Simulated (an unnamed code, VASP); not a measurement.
## Tl in VASP and in the unnamed code

```
Tl
1.0
     3.40140    0.00000    0.00000
    -1.70070    2.94570    0.00000
     0.00000    0.00000    5.44300
Tl
2
Direct
  0.33333 0.66667 0.25000
  0.66667 0.33333 0.75000
```

Alike in both runs: task single point; functional LDA; k mesh 4 × 4 × 2; occupations fermi-dirac, width 0.1 eV; no spin polarisation.

|  | VASP | unnamed code |
| --- | --- | --- |
| version | VASP 6.6.1 | unnamed code |
| potentials or method | VASP PAW LDA potentials, release 64 (Tl_d), cutoff 520 eV | plane waves (420 eV) with PAW, scalar-relativistic |
| valence electrons in the cell | 26 | 26 |

The unnamed code gave:

```
pressure (GPa)                                                : 2.0
traceless stress, the component that is largest in VASP (GPa) : -2.08
```

**Question.** Estimate VASP's values.

**Answer.** Pressure (GPa): 2.1; traceless stress, the component that is largest in VASP (GPa): -2.05.

LDA's correlation is that of Perdew and Zunger in VASP and of Perdew and Wang (1992) in the unnamed code.

The k mesh is coarse, so the values compare programs but aren't converged. Spin-orbit coupling is off throughout.

Cost of the runs:

- unnamed code: 0.42 s of wall time on 2 threads of an Arm Neoverse V1, started by `dft run input.yaml --threads 2 --pin off --max-ram 5120MiB --backend cpu --events-out ev --progress --plain --runs-dir out`.

Each run was timed once on a shared host, so it is rough. A run may also have computed things that aren't shown. The unnamed code was a development build. These times show the scale of the cost.
